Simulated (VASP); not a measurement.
# CsI (Fm-3m) in VASP: further runs

The runs below take CsI through single point, with PBE.

Everything below comes from runs of VASP 6.6.1. Logs are shortened: lines on timing, memory, paths and dates and some standing lists are left out, and cuts for length are marked.

### 1 The cell of the first run

It takes space group Fm-3m (No. 225, cubic). The conventional cell has a = 7.625 Å, b = 7.625 Å, c = 7.625 Å, α = 90.00°, β = 90.00°, γ = 90.00°. Within 5.0 Å of Cs (site symmetry m-3m) lie 6 I at 3.81 Å. Within 5.0 Å of I (site symmetry m-3m) lie 6 Cs at 3.81 Å.

### 2 Single point, PBE

INCAR reads:

```
PREC     = Accurate       # precision mode
ENCUT    = 500            # plane-wave cutoff, eV
EDIFF    = 1E-6           # SCF threshold, eV
ISMEAR   = 0              # smearing method
SIGMA    = 0.1            # smearing width, eV
LREAL    = F              # projectors in reciprocal space
LASPH    = T              # aspherical terms in the spheres
NELM     = 120            # most SCF steps
ALGO     = Normal         # electronic algorithm
ISIF     = 2              # what is computed and relaxed
LWAVE    = F              # write WAVECAR
LCHARG   = F              # write CHGCAR
GGA      = PE             # functional
NBANDS   = 15             # bands
GGA_COMPAT= F
```

KPOINTS reads:

```
Automatic mesh
0
Gamma
  4 4 4
```

POSCAR reads:

```
CsI
1.0
    0.0000000000      3.8124504137      3.8124504137
    3.8124504137      0.0000000000      3.8124504137
    3.8124504137      3.8124504137      0.0000000000
Cs I
1 1
Direct
    0.0000000000      0.0000000000      0.0000000000
    0.5000000000      0.5000000000      0.5000000000
```

Potentials or basis: VASP PAW PBE potentials, release 64 (Cs_sv, I).

Command:

```sh
$ cat potpaw_PBE.64/Cs_sv/POTCAR potpaw_PBE.64/I/POTCAR > POTCAR
$ mpirun -np 1 vasp_std > vasp.out
```

OUTCAR:

```text
PREC = Accurate
   ENCUT = 500
   EDIFF = 1E-6
   ISMEAR = 0
   LREAL = F
   LASPH = T
   NELM = 120
   ISIF = 2
   GGA = PE

 ion  position               nearest neighbor table
   1  0.000  0.000  0.000-
   2  0.500  0.500  0.500-

  LATTYP: Found a face centered cubic cell.
 ALAT       =     7.6249008274

  Lattice vectors:

 A1 = (   0.0000000000,   3.8124504137,   3.8124504137)
 A2 = (   3.8124504137,   0.0000000000,   3.8124504137)
 A3 = (   3.8124504137,   3.8124504137,   0.0000000000)

Analysis of symmetry for initial positions (statically):
=====================================================================
 Subroutine PRICEL returns:
 Original cell was already a primitive cell.

 Routine SETGRP: Setting up the symmetry group for a
 face centered cubic supercell.

 Subroutine GETGRP returns: Found 48 space group operations
 (whereof 48 operations were pure point group operations)
 out of a pool of 48 trial point group operations.

The static configuration has the point symmetry O_h .

Analysis of symmetry for dynamics (positions and initial velocities):
=====================================================================
 Subroutine PRICEL returns:
 Original cell was already a primitive cell.

 Routine SETGRP: Setting up the symmetry group for a
 face centered cubic supercell.

 Subroutine GETGRP returns: Found 48 space group operations
 (whereof 48 operations were pure point group operations)
 out of a pool of 48 trial point group operations.

The dynamic configuration has the point symmetry O_h .

 Subroutine INISYM returns: Found 48 space group operations
 (whereof 48 operations are pure point group operations),
 and found     1 'primitive' translations

----------------------------------------------------------------------------------------

                                     Primitive cell

  volume of cell :     110.8262

  direct lattice vectors                    reciprocal lattice vectors
     0.000000000  3.812450414  3.812450414    -0.131149247  0.131149247  0.131149247
     3.812450414  0.000000000  3.812450414     0.131149247 -0.131149247  0.131149247
     3.812450414  3.812450414  0.000000000     0.131149247  0.131149247 -0.131149247

  length of vectors
     5.391619081  5.391619081  5.391619081     0.227157159  0.227157159  0.227157159

  position of ions in fractional coordinates (direct lattice)
     0.000000000  0.000000000  0.000000000
     0.500000000  0.500000000  0.500000000

  ion indices of the primitive-cell ions
   primitive index   ion index
                 1           1
                 2           2

----------------------------------------------------------------------------------------

 KPOINTS: Automatic mesh

Automatic generation of k-mesh.
 Grid dimensions read from file:
 generate k-points for:    4    4    4

 Generating k-lattice:

  Cartesian coordinates                     Fractional coordinates (reciprocal lattice)
    -0.032787312  0.032787312  0.032787312     0.250000000  0.000000000  0.000000000
     0.032787312 -0.032787312  0.032787312     0.000000000  0.250000000  0.000000000
     0.032787312  0.032787312 -0.032787312     0.000000000  0.000000000  0.250000000

  Length of vectors
     0.056789290  0.056789290  0.056789290

  Shift w.r.t. Gamma in fractional coordinates (k-lattice)
     0.000000000  0.000000000  0.000000000

 Subroutine IBZKPT returns following result:
 ===========================================

 Found      8 irreducible k-points:

 Following reciprocal coordinates:
            Coordinates               Weight
  0.000000  0.000000  0.000000      1.000000
  0.250000  0.000000  0.000000      8.000000
  0.500000  0.000000  0.000000      4.000000
  0.250000  0.250000  0.000000      6.000000
  0.500000  0.250000  0.000000     24.000000
 -0.250000  0.250000  0.000000     12.000000
  0.500000  0.500000  0.000000      3.000000
 -0.250000  0.500000  0.250000      6.000000
   k-points           NKPTS =      8   k-points in BZ     NKDIM =      8   number of bands    NBANDS=     15
   number of dos      NEDOS =    301   number of ions     NIONS =      2
   total plane-waves  NPLWV =  64000
   dimension x,y,z NGX =    40 NGY =   40 NGZ =   40
   dimension x,y,z NGXF=    80 NGYF=   80 NGZF=   80
   ions per type =               1   1
   NGX,Y,Z   is equivalent  to a cutoff of  12.33, 12.33, 12.33 a.u.
   NGXF,Y,Z  is equivalent  to a cutoff of  24.67, 24.67, 24.67 a.u.
 SYSTEM =  unknown system
   PREC   = accura    normal or accurate (medium, high low for compatibility)
   ISTART =      0    job   : 0-new  1-cont  2-samecut
   ICHARG =      2    charge: 1-file 2-atom 10-const
   ISPIN  =      1    spin polarized calculation?
   LNONCOLLINEAR =      F non collinear calculations
   LSORBIT =      F    spin-orbit coupling
   LASPH  =      T    aspherical Exc in radial PAW
   ENCUT  =  500.0 eV  36.75 Ry    6.06 a.u.   9.83  9.83  9.83*2*pi/ulx,y,z
   NELM   =    120;   NELMIN=  2; NELMDL= -5     # of ELM steps
   EDIFF  = 0.1E-05   stopping-criterion for ELM
   LREAL  =      F    real-space projection
   EDIFFG = 0.1E-04   stopping-criterion for IOM
   NSW    =      0    number of steps for IOM
   IBRION =     -1    ionic relax: 0-MD 1-quasi-New 2-CG
   NFREE  =      0    steps in history (QN), initial steepest desc. (CG)
   ISIF   =      2    stress and relaxation
   ISYM   =      2    0-nonsym 1-usesym 2-fastsym
   POTIM  = 0.5000    time-step for ionic-motion
   TEBEG  =    0.0;   TEEND  =   0.0 temperature during run
   PSTRESS=    0.0 pullay stress
   NELECT =      16.0000    total number of electrons
   NUPDOWN=      -1.0000    fix difference up-down
   EMIN   =  10.00;   EMAX   =-10.00  energy-range for DOS
   EFERMI =   0.00;   METHOD = LEGACY
   ISMEAR =     0;   SIGMA  =   0.10  broadening in eV -4-tet -1-fermi 0-gaus
   EFERMI_NEDOS =   21; number of points for ismear=-14 and -15
   IALGO  =     38    algorithm
   IMIX   =      4    mixing-type and parameters
     AMIX     =   0.40;   BMIX     =  1.00
     AMIX_MAG =   1.60;   BMIX_MAG =  1.00
  volume/ion in A,a.u.               =      55.41       373.95
  Fermi-wavevector in a.u.,A,eV,Ry     =   0.858817  1.622929 10.035203  0.737567
  Thomas-Fermi vector in A             =   1.976079
   LORBIT       =      0    0 simple, 1 ext, 2 COOP (PROOUT), +10 PAW based schemes
   GGA     = PE    functional components
   LHFCALC =     F    Hartree Fock is set to
   AEXX    =    0.0000 exact exchange contribution
   IVDW    =     0    specifies the selected vdW correction
   LEPSILON=     F    determine dielectric tensor
   LRPA    =     F    only Hartree local field effects (RPA)
 non-spin polarized calculation
 Gauss-broadening in eV      SIGMA  =   0.10
  energy-cutoff  :      500.00
  volume of cell :      110.83
 maximum number of plane-waves:      2832
   NGX = 19   NGY = 19   NGZ = 19

 number of electron      16.0000002 magnetization

 Free energy of the ion-electron system (eV)
  ---------------------------------------------------
  ext. energy  EPLUGINS =         0.00000000
  ---------------------------------------------------
  free energy    TOTEN  =        -5.47817640 eV

  energy without entropy =       -5.47817640  energy(sigma->0) =       -5.47817640

 E-fermi :   0.0036     XC(G=0):  -7.0043

 val. band max:       -0.4221243177   @ k =   0.0000   0.0000   0.0000
 cond. band min:       3.6265951528   @ k =   0.0000   0.0000   0.0000
 fundamental gap:      4.0487194706
 Fermi energy:         0.0036407075

 k-point     1 :       0.0000    0.0000    0.0000
  band No.  band energies     occupation
      1     -20.2489      2.00000
      2     -10.6742      2.00000
      3      -7.0564      2.00000
      4      -7.0564      2.00000
      5      -7.0564      2.00000
      6      -0.4221      2.00000
      7      -0.4221      2.00000
      8      -0.4221      2.00000
      9       3.6266      0.00000
     10       5.2337      0.00000
     11       5.2337      0.00000
     12       5.2337      0.00000
     13       5.8277      0.00000
     14       5.8277      0.00000
     15       8.4824      0.00000

 k-point     2 :       0.2500    0.0000    0.0000
  band No.  band energies     occupation
      1     -20.2434      2.00000
      2     -10.7034      2.00000
      3      -7.0577      2.00000
      4      -7.0577      2.00000
      5      -7.0237      2.00000
      6      -0.9193      2.00000
      7      -0.6322      2.00000
      8      -0.6322      2.00000
      9       4.7235      0.00000
     10       5.3319      0.00000
     11       5.8405      0.00000
     12       5.8405      0.00000
     13       6.7128      0.00000
     14       6.7128      0.00000
     15       9.7003      0.00000

 k-point     3 :       0.5000    0.0000    0.0000
  band No.  band energies     occupation
      1     -20.2378      2.00000
      2     -10.7322      2.00000
      3      -7.0587      2.00000
      4      -7.0587      2.00000
      5      -6.9911      2.00000
      6      -1.3024      2.00000
      7      -0.8192      2.00000
      8      -0.8192      2.00000
      9       5.5744      0.00000
     10       6.0850      0.00000
     11       7.0812      0.00000
     12       7.0812      0.00000
     13       7.9623      0.00000
     14       7.9623      0.00000
     15       8.6893      0.00000
[... 55 lines left out ...]
 k-point     7 :       0.5000    0.5000    0.0000
  band No.  band energies     occupation
      1     -20.2348      2.00000
      2     -10.6402      2.00000
      3      -7.2689      2.00000
      4      -7.1417      2.00000
      5      -7.1417      2.00000
      6      -0.7105      2.00000
      7      -0.5140      2.00000
      8      -0.5140      2.00000
      9       3.9718      0.00000
     10       5.6651      0.00000
     11       6.6511      0.00000
     12       7.1482      0.00000
     13       7.7459      0.00000
     14       8.1173      0.00000
     15       8.1173      0.00000

 k-point     8 :      -0.2500    0.5000    0.2500
  band No.  band energies     occupation
      1     -20.2346      2.00000
      2     -10.6681      2.00000
      3      -7.2054      2.00000
      4      -7.2054      2.00000
      5      -7.0277      2.00000
      6      -0.9124      2.00000
      7      -0.6436      2.00000
      8      -0.6436      2.00000
      9       5.3102      0.00000
     10       5.3102      0.00000
     11       6.4624      0.00000
     12       6.5832      0.00000
     13       8.1479      0.00000
     14       8.6049      0.00000
     15       8.8489      0.00000

------------------------ aborting loop because EDIFF is reached ----------------------------------------

  FORCE on cell =-STRESS in cart. coord.  units (eV):
  Direction    XX          YY          ZZ          XY          YZ          ZX
  --------------------------------------------------------------------------------------
  -------------------------------------------------------------------------------------
  Total        0.6633289      0.6633289      0.6633289     -0.0000000      0.0000000     -0.0000000
  in kB        9.5895199      9.5895199      9.5895199     -0.0000000      0.0000000     -0.0000000
  external PRESSURE =       9.5895199 kB  Pullay stress =       0.0000000 kB

 VOLUME and BASIS-vectors are now :
 -----------------------------------------------------------------------------
  energy-cutoff  :      500.00
  volume of cell :      110.83
      direct lattice vectors                 reciprocal lattice vectors
     0.000000000  3.812450414  3.812450414    -0.131149247  0.131149247  0.131149247
     3.812450414  0.000000000  3.812450414     0.131149247 -0.131149247  0.131149247
     3.812450414  3.812450414  0.000000000     0.131149247  0.131149247 -0.131149247

 POSITION                                       TOTAL-FORCE (eV/Angst)
 -----------------------------------------------------------------------------------
      0.00000      0.00000      0.00000        -0.000000     -0.000000      0.000000
      3.81245      3.81245      3.81245         0.000000      0.000000      0.000000
 -----------------------------------------------------------------------------------
    total drift:                                0.000000     -0.000000     -0.000000

  FREE ENERGIE OF THE ION-ELECTRON SYSTEM (eV)
  ---------------------------------------------------
  free  energy   TOTEN  =        -5.4781764041 eV

  energy  without entropy=       -5.4781764041  energy(sigma->0) =       -5.47817640
```

Run time: 17 s. Hardware: 1 thread of Intel Xeon Platinum 8488C (Sapphire Rapids), shared host; peak memory 0.23 GiB.

What came out:

```
Free energy            : -5.4782 eV
Pressure               : 1.0 GPa
Band gap on the k mesh : 4.05 eV
```

Caveat: spin-orbit coupling is left out, which moves the levels of the heavy elements. A k mesh can miss the band edges.

### 3 Single point, PBE

This run uses another cell than the first one, of 60.06 Å³/atom.

INCAR reads:

```
SYSTEM = CsI
  PREC = Accurate
  ENCUT = 500
  EDIFF = 1E-6
  ISMEAR = 0
  SIGMA = 0.02
  LREAL = .FALSE.
  LASPH = .TRUE.
  NELM = 120
  ALGO = Normal
  ISIF = 2
  LWAVE = .FALSE.
  LCHARG = .TRUE.
  GGA = PE
  LELF = .TRUE.
  LVHAR = .TRUE.
  NBANDS = 15
  GGA_COMPAT = .FALSE.
```

KPOINTS reads:

```
regular mesh
0
G
  6 6 6
  0 0 0
```

POSCAR reads:

```
CsI
1.0
    0.0000000000      3.9160792102      3.9160792102
    3.9160792102      0.0000000000      3.9160792102
    3.9160792102      3.9160792102      0.0000000000
Cs I
1 1
Direct
    0.0000000000      0.0000000000      0.0000000000
    0.5000000000      0.5000000000      0.5000000000
```

Potentials or basis: VASP PAW PBE potentials, release 64 (Cs_sv, I).

Command:

```sh
$ cat potpaw_PBE.64/Cs_sv/POTCAR potpaw_PBE.64/I/POTCAR > POTCAR
$ mpirun -np 1 vasp_std > vasp.out
```

Wall time 26 s (1 thread of Intel Xeon Platinum 8488C (Sapphire Rapids), shared host); peak memory 0.25 GiB.

Results (log left out):

```yaml
Free_energy: -5.5072 eV
Pressure: 0.1 GPa
Band_gap_on_the_k_mesh: 3.88 eV
```

Levels at points of the mesh, in eV from the valence-band top:
```tsv
k point	band 4	band 5	band 6	band 7	band 8	band 9	band 10	band 11	band 12	band 13
(0.00, 0.00, 0.00)	-6.77	-6.77	0.00	0.00	0.00	3.88	5.67	5.67	5.67	6.21
(0.50, 0.00, 0.00)	-6.78	-6.73	-0.76	-0.32	-0.32	5.85	6.32	7.33	7.33	8.21
(0.50, 0.50, 0.00)	-6.83	-6.83	-0.29	-0.10	-0.10	4.49	5.84	6.96	7.31	7.84
```

Caveat: spin-orbit coupling is left out, which moves the levels of the heavy elements.
